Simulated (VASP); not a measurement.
Here is a VASP 6.6.1 calculation.

File POSCAR:

```
CeO2
1.0
    0.0000000000      2.6971848268      2.6971848268
    2.6971848268      0.0000000000      2.6971848268
    2.6971848268      2.6971848268      0.0000000000
Ce O
1 2
Direct
    0.0000000000      0.0000000000      0.0000000000
    0.2500000000      0.2500000000      0.2500000000
    0.7500000000      0.7500000000      0.7500000000
```

File INCAR.step1:

```
SYSTEM = CeO2
ALGO = Normal
EDIFF = 1E-5
ENCUT = 520
GGA = PE
ISIF = 2
ISMEAR = 0
LASPH = .TRUE.
LCHARG = .FALSE.
LREAL = .FALSE.
LWAVE = .TRUE.
NBANDS = 19
NELM = 60
PREC = Accurate
SIGMA = 0.05
```

INCAR.step2

```
SYSTEM = CeO2
ALGO = Normal
EDIFF = 1E-6
ENCUT = 520
GGA = PE
HFSCREEN = 0.2079
ISIF = 2
ISMEAR = 0
ISTART = 1
LASPH = .TRUE.
LCHARG = .FALSE.
LHFCALC = .TRUE.
LREAL = .FALSE.
LWAVE = .FALSE.
NBANDS = 19
NELM = 60
PREC = Accurate
PRECFOCK = Normal
SIGMA = 0.05
```

KPOINTS

```
k-points
0
G
  6 6 6
  0 0 0
```

Potentials or basis: VASP PAW PBE potentials, release 64 (Ce, O).

Command:

```sh
$ cat potpaw_PBE.64/Ce/POTCAR potpaw_PBE.64/O/POTCAR > POTCAR
$ cp INCAR.step1 INCAR
$ mpirun -np 1 vasp_std > vasp.out
$ cp INCAR.step2 INCAR
$ mpirun -np 1 vasp_std > vasp.out
```

**Question.** Estimate the pressure.

**Answer.** 0.0 GPa.

**Question.** Estimate the band gap on the k mesh.

**Answer.** 3.72 eV (least direct gap 3.86 eV).

Caveat: the PAW data sets were made with another functional, which shifts forces and pressure a little; spin-orbit coupling is left out, which moves the levels of the heavy elements. A k mesh can miss the band edges.

Run time: the HSE06 single point behind this (3 atoms in its input) took 91 min on one MPI rank of Intel Xeon Platinum 8259CL (Skylake/Cascade Lake). The host was shared with other jobs.
